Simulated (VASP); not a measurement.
# BaZrO3 (Pm-3m) in VASP: single point with LDA

Aim: the single point of BaZrO3 with LDA.

Everything below comes from runs of VASP 6.6.1. Logs are shortened: lines on timing, memory, paths and dates and some standing lists are left out, and cuts for length are marked.

## (1) The cell of the first run

It takes space group Pm-3m (No. 221, cubic). The conventional cell has a = 4.147 Å, b = 4.147 Å, c = 4.147 Å, α = 90.00°, β = 90.00°, γ = 90.00°. Ba (site symmetry m-3m) has 12 O at 2.93 Å and 8 Zr at 3.59 Å within 3.9 Å. Zr (site symmetry m-3m) has 6 O at 2.07 Å within 2.7 Å. O (site symmetry 4/mmm) has 2 Zr at 2.07 Å within 2.7 Å.

## (2) Single point, LDA

File INCAR:

```
SYSTEM = BaZrO3
ALGO     = Normal         ! electronic algorithm
EDIFF    = 1E-6           ! SCF threshold, eV
ENCUT    = 600            ! plane-wave cutoff, eV
GGA_COMPAT= .False.      
ISIF     = 2              ! what is computed and relaxed
ISMEAR   = 0              ! smearing method
LASPH    = .True.         ! aspherical terms in the spheres
LCHARG   = .False.        ! write CHGCAR
LREAL    = .False.        ! projectors in reciprocal space
LWAVE    = .False.        ! write WAVECAR
NBANDS   = 28             ! bands
NELM     = 120            ! most SCF steps
PREC     = Accurate       ! precision mode
SIGMA    = 0.02           ! smearing width, eV
```

File KPOINTS:

```
k-points
0
Gamma
  6 6 6
  0 0 0
```

File POSCAR:

```
BaZrO3
1.0
    4.1473676952      0.0000000000      0.0000000000
    0.0000000000      4.1473676952      0.0000000000
    0.0000000000      0.0000000000      4.1473676952
Ba Zr O
1 1 3
Direct
    0.0000000000      0.0000000000      0.0000000000
    0.5000000000      0.5000000000      0.5000000000
    0.5000000000      0.5000000000      0.0000000000
    0.5000000000      0.0000000000      0.5000000000
    0.0000000000      0.5000000000      0.5000000000
```

Potentials or basis: VASP PAW LDA potentials, release 64 (Ba_sv, Zr_sv, O).

Launch:

```sh
cat potpaw_LDA.64/Ba_sv/POTCAR potpaw_LDA.64/Zr_sv/POTCAR potpaw_LDA.64/O/POTCAR > POTCAR
mpirun -np 1 vasp_std > vasp.out
```

OUTCAR:

```text
SYSTEM = BaZrO3
   EDIFF = 1E-6
   ENCUT = 600
   ISIF = 2
   ISMEAR = 0
   LASPH = .True.
   LREAL = .False.
   NELM = 120
   PREC = Accurate

 ion  position               nearest neighbor table
   1  0.000  0.000  0.000-   3 2.93   4 2.93   5 2.93   4 2.93   5 2.93   3 2.93   5 2.93   5 2.93
                             3 2.93   4 2.93   4 2.93   3 2.93   2 3.59   2 3.59   2 3.59   2 3.59
   2  0.500  0.500  0.500-   3 2.07   4 2.07   5 2.07   3 2.07   4 2.07   5 2.07   1 3.59   1 3.59
                             1 3.59   1 3.59   1 3.59   1 3.59   1 3.59   1 3.59
   3  0.500  0.500  0.000-   2 2.07   2 2.07   1 2.93   1 2.93   1 2.93   1 2.93
   4  0.500  0.000  0.500-   2 2.07   2 2.07   1 2.93   1 2.93   1 2.93   1 2.93
   5  0.000  0.500  0.500-   2 2.07   2 2.07   1 2.93   1 2.93   1 2.93   1 2.93

  LATTYP: Found a simple cubic cell.
 ALAT       =     4.1473676952

  Lattice vectors:

 A1 = (   4.1473676952,   0.0000000000,   0.0000000000)
 A2 = (   0.0000000000,   4.1473676952,   0.0000000000)
 A3 = (   0.0000000000,   0.0000000000,   4.1473676952)

Analysis of symmetry for initial positions (statically):
=====================================================================
 Subroutine PRICEL returns:
 Original cell was already a primitive cell.

 Routine SETGRP: Setting up the symmetry group for a
 simple cubic supercell.

 Subroutine GETGRP returns: Found 48 space group operations
 (whereof 48 operations were pure point group operations)
 out of a pool of 48 trial point group operations.

The static configuration has the point symmetry O_h .

Analysis of symmetry for dynamics (positions and initial velocities):
=====================================================================
 Subroutine PRICEL returns:
 Original cell was already a primitive cell.

 Routine SETGRP: Setting up the symmetry group for a
 simple cubic supercell.

 Subroutine GETGRP returns: Found 48 space group operations
 (whereof 48 operations were pure point group operations)
 out of a pool of 48 trial point group operations.

The dynamic configuration has the point symmetry O_h .

 Subroutine INISYM returns: Found 48 space group operations
 (whereof 48 operations are pure point group operations),
 and found     1 'primitive' translations

----------------------------------------------------------------------------------------

                                     Primitive cell

  volume of cell :      71.3375

  direct lattice vectors                    reciprocal lattice vectors
     4.147367695  0.000000000  0.000000000     0.241116793  0.000000000  0.000000000
     0.000000000  4.147367695  0.000000000     0.000000000  0.241116793  0.000000000
     0.000000000  0.000000000  4.147367695     0.000000000  0.000000000  0.241116793

  length of vectors
     4.147367695  4.147367695  4.147367695     0.241116793  0.241116793  0.241116793

  position of ions in fractional coordinates (direct lattice)
     0.000000000  0.000000000  0.000000000
     0.500000000  0.500000000  0.500000000
     0.500000000  0.500000000  0.000000000
     0.500000000  0.000000000  0.500000000
     0.000000000  0.500000000  0.500000000

  ion indices of the primitive-cell ions
   primitive index   ion index
                 1           1
                 2           2
                 3           3
                 4           4
                 5           5

----------------------------------------------------------------------------------------

 KPOINTS: k-points

Automatic generation of k-mesh.
 Grid dimensions read from file:
 generate k-points for:    6    6    6

 Generating k-lattice:

  Cartesian coordinates                     Fractional coordinates (reciprocal lattice)
     0.040186132  0.000000000  0.000000000     0.166666667  0.000000000  0.000000000
     0.000000000  0.040186132  0.000000000     0.000000000  0.166666667  0.000000000
     0.000000000  0.000000000  0.040186132     0.000000000  0.000000000  0.166666667

  Length of vectors
     0.040186132  0.040186132  0.040186132

  Shift w.r.t. Gamma in fractional coordinates (k-lattice)
     0.000000000  0.000000000  0.000000000

 Subroutine IBZKPT returns following result:
 ===========================================

 Found     20 irreducible k-points:

 Following reciprocal coordinates:
            Coordinates               Weight
  0.000000  0.000000  0.000000      1.000000
  0.166667  0.000000  0.000000      6.000000
  0.333333  0.000000  0.000000      6.000000
  0.500000  0.000000  0.000000      3.000000
  0.166667  0.166667  0.000000     12.000000
  0.333333  0.166667  0.000000     24.000000
[... 12 lines left out ...]
  0.500000  0.500000  0.333333      6.000000
  0.500000  0.500000  0.500000      1.000000
   k-points           NKPTS =     20   k-points in BZ     NKDIM =     20   number of bands    NBANDS=     28
   number of dos      NEDOS =    301   number of ions     NIONS =      5
   total plane-waves  NPLWV =  46656
   dimension x,y,z NGX =    36 NGY =   36 NGZ =   36
   dimension x,y,z NGXF=    72 NGYF=   72 NGZF=   72
   ions per type =               1   1   3
   NGX,Y,Z   is equivalent  to a cutoff of  14.43, 14.43, 14.43 a.u.
   NGXF,Y,Z  is equivalent  to a cutoff of  28.86, 28.86, 28.86 a.u.
 SYSTEM =  BaZrO3
   PREC   = accura    normal or accurate (medium, high low for compatibility)
   ISTART =      0    job   : 0-new  1-cont  2-samecut
   ICHARG =      2    charge: 1-file 2-atom 10-const
   ISPIN  =      1    spin polarized calculation?
   LNONCOLLINEAR =      F non collinear calculations
   LSORBIT =      F    spin-orbit coupling
   LASPH  =      T    aspherical Exc in radial PAW
   ENCUT  =  600.0 eV  44.10 Ry    6.64 a.u.   8.28  8.28  8.28*2*pi/ulx,y,z
   NELM   =    120;   NELMIN=  2; NELMDL= -5     # of ELM steps
   EDIFF  = 0.1E-05   stopping-criterion for ELM
   LREAL  =      F    real-space projection
   EDIFFG = 0.1E-04   stopping-criterion for IOM
   NSW    =      0    number of steps for IOM
   IBRION =     -1    ionic relax: 0-MD 1-quasi-New 2-CG
   NFREE  =      0    steps in history (QN), initial steepest desc. (CG)
   ISIF   =      2    stress and relaxation
   ISYM   =      2    0-nonsym 1-usesym 2-fastsym
   POTIM  = 0.5000    time-step for ionic-motion
   TEBEG  =    0.0;   TEEND  =   0.0 temperature during run
   PSTRESS=    0.0 pullay stress
   NELECT =      40.0000    total number of electrons
   NUPDOWN=      -1.0000    fix difference up-down
   EMIN   =  10.00;   EMAX   =-10.00  energy-range for DOS
   EFERMI =   0.00;   METHOD = LEGACY
   ISMEAR =     0;   SIGMA  =   0.02  broadening in eV -4-tet -1-fermi 0-gaus
   EFERMI_NEDOS =   21; number of points for ismear=-14 and -15
   IALGO  =     38    algorithm
   IMIX   =      4    mixing-type and parameters
     AMIX     =   0.40;   BMIX     =  1.00
     AMIX_MAG =   1.60;   BMIX_MAG =  1.00
  volume/ion in A,a.u.               =      14.27        96.28
  Fermi-wavevector in a.u.,A,eV,Ry     =   1.349964  2.551063 24.795307  1.822404
  Thomas-Fermi vector in A             =   2.477508
   LORBIT       =      0    0 simple, 1 ext, 2 COOP (PROOUT), +10 PAW based schemes
   GGA     = CA    functional components
   LHFCALC =     F    Hartree Fock is set to
   AEXX    =    0.0000 exact exchange contribution
   IVDW    =     0    specifies the selected vdW correction
   LEPSILON=     F    determine dielectric tensor
   LRPA    =     F    only Hartree local field effects (RPA)
 non-spin polarized calculation
 Gauss-broadening in eV      SIGMA  =   0.02
  energy-cutoff  :      600.00
  volume of cell :       71.34
 maximum number of plane-waves:      2408
 NGX is ok and might be reduce to    36
   NGX = 17   NGY = 17   NGZ = 17

 number of electron      39.9999990 magnetization

 Free energy of the ion-electron system (eV)
  ---------------------------------------------------
  ext. energy  EPLUGINS =         0.00000000
  ---------------------------------------------------
  free energy    TOTEN  =       -45.74514870 eV

  energy without entropy =      -45.74514870  energy(sigma->0) =      -45.74514870

 E-fermi :   3.9613     XC(G=0): -11.3941

 val. band max:        3.7017831751   @ k =   0.5000   0.5000   0.5000
 cond. band min:       6.8352392539   @ k =   0.0000   0.0000   0.0000
 fundamental gap:      3.1334560788
 Fermi energy:         3.9613323347

 k-point     1 :       0.0000    0.0000    0.0000
  band No.  band energies     occupation
      1     -42.7648      2.00000
      2     -21.3407      2.00000
      3     -21.1497      2.00000
      4     -21.1497      2.00000
      5     -21.1497      2.00000
      6     -12.4079      2.00000
[... 20 lines left out ...]
     27      11.5389      0.00000
     28      11.5389      0.00000

 k-point     2 :       0.1667    0.0000    0.0000
  band No.  band energies     occupation
      1     -42.7638      2.00000
      2     -21.4210      2.00000
      3     -21.1475      2.00000
      4     -21.1475      2.00000
      5     -21.1245      2.00000
      6     -12.4293      2.00000
[... 20 lines left out ...]
     27      11.5413      0.00000
     28      12.0661      0.00000

 k-point     3 :       0.3333    0.0000    0.0000
  band No.  band energies     occupation
      1     -42.7617      2.00000
      2     -21.5646      2.00000
      3     -21.1432      2.00000
      4     -21.1432      2.00000
      5     -21.0842      2.00000
      6     -12.5681      2.00000
[... 20 lines left out ...]
     27      11.5406      0.00000
     28      11.7513      0.00000

 k-point     4 :       0.5000    0.0000    0.0000
  band No.  band energies     occupation
      1     -42.7607      2.00000
      2     -21.6317      2.00000
      3     -21.1410      2.00000
      4     -21.1410      2.00000
      5     -21.0656      2.00000
      6     -12.6430      2.00000
[... 20 lines left out ...]
     27      11.5332      0.00000
     28      12.4005      0.00000

 k-point     5 :       0.1667    0.1667    0.0000
  band No.  band energies     occupation
      1     -42.7628      2.00000
      2     -21.4402      2.00000
      3     -21.2231      2.00000
      4     -21.1454      2.00000
      5     -21.0860      2.00000
      6     -12.3793      2.00000
[... 20 lines left out ...]
     27      11.9784      0.00000
     28      11.9869      0.00000

 k-point     6 :       0.3333    0.1667    0.0000
  band No.  band energies     occupation
      1     -42.7607      2.00000
      2     -21.5348      2.00000
      3     -21.2365      2.00000
      4     -21.1411      2.00000
      5     -21.0836      2.00000
      6     -12.4410      2.00000
[... 339 lines left out ...]
      5     -21.1603      2.00000
      6     -11.5567      2.00000
[... 20 lines left out ...]
     27      12.1308      0.00000
     28      12.1308      0.00000

 k-point    18 :       0.5000    0.3333    0.3333
  band No.  band energies     occupation
      1     -42.7546      2.00000
      2     -21.4437      2.00000
      3     -21.3548      2.00000
      4     -21.3521      2.00000
      5     -21.1846      2.00000
      6     -11.4902      2.00000
[... 20 lines left out ...]
     27      12.1128      0.00000
     28      12.8492      0.00000

 k-point    19 :       0.5000    0.5000    0.3333
  band No.  band energies     occupation
      1     -42.7535      2.00000
      2     -21.4218      2.00000
      3     -21.4218      2.00000
      4     -21.3506      2.00000
      5     -21.1934      2.00000
      6     -11.3764      2.00000
[... 20 lines left out ...]
     27      12.3928      0.00000
     28      13.2201      0.00000

 k-point    20 :       0.5000    0.5000    0.5000
  band No.  band energies     occupation
      1     -42.7525      2.00000
      2     -21.4186      2.00000
      3     -21.4186      2.00000
      4     -21.4186      2.00000
      5     -21.1823      2.00000
      6     -11.0480      2.00000
[... 20 lines left out ...]
     27      13.0870      0.00000
     28      13.0870      0.00000

------------------------ aborting loop because EDIFF is reached ----------------------------------------

  FORCE on cell =-STRESS in cart. coord.  units (eV):
  Direction    XX          YY          ZZ          XY          YZ          ZX
  --------------------------------------------------------------------------------------
  -------------------------------------------------------------------------------------
  Total        0.5996694      0.5996694      0.5996694      0.0000000      0.0000000      0.0000000
  in kB       13.4680547     13.4680547     13.4680547      0.0000000      0.0000000      0.0000000
  external PRESSURE =      13.4680547 kB  Pullay stress =       0.0000000 kB

 VOLUME and BASIS-vectors are now :
 -----------------------------------------------------------------------------
  energy-cutoff  :      600.00
  volume of cell :       71.34
      direct lattice vectors                 reciprocal lattice vectors
     4.147367695  0.000000000  0.000000000     0.241116793  0.000000000  0.000000000
     0.000000000  4.147367695  0.000000000     0.000000000  0.241116793  0.000000000
     0.000000000  0.000000000  4.147367695     0.000000000  0.000000000  0.241116793

 POSITION                                       TOTAL-FORCE (eV/Angst)
 -----------------------------------------------------------------------------------
      0.00000      0.00000      0.00000         0.000000      0.000000      0.000000
      2.07368      2.07368      2.07368         0.000000      0.000000      0.000000
      2.07368      2.07368      0.00000         0.000000      0.000000      0.000000
      2.07368      0.00000      2.07368         0.000000      0.000000      0.000000
      0.00000      2.07368      2.07368         0.000000      0.000000      0.000000
 -----------------------------------------------------------------------------------
    total drift:                                0.000000      0.000000      0.000000

  FREE ENERGIE OF THE ION-ELECTRON SYSTEM (eV)
  ---------------------------------------------------
  free  energy   TOTEN  =       -45.7451487029 eV

  energy  without entropy=      -45.7451487029  energy(sigma->0) =      -45.74514870
```

Wall time 49 s (1 thread of Intel Xeon 8481C, shared host); peak memory 0.2 GiB.

What came out:

| Quantity | Value |
| --- | --- |
| Free energy | -45.7451 eV |
| Pressure | 1.3 GPa |
| Band gap on the k mesh | 3.13 eV (least direct gap 3.31 eV) |

Levels at points of the mesh, in eV from the valence-band top:
```
           k point  band 18  band 19  band 20  band 21  band 22  band 23
(0.00, 0.00, 0.00)    -0.18    -0.18    -0.18     3.13     3.13     3.13
(0.50, 0.00, 0.00)    -1.81    -0.40    -0.40     3.62     5.86     5.86
(0.50, 0.50, 0.00)    -0.93    -0.70    -0.08     5.83     5.83     6.57
(0.50, 0.50, 0.50)     0.00     0.00     0.00     6.04     6.04     6.04
```

Caveat: spin-orbit coupling is left out, which moves the levels of the heavy elements.
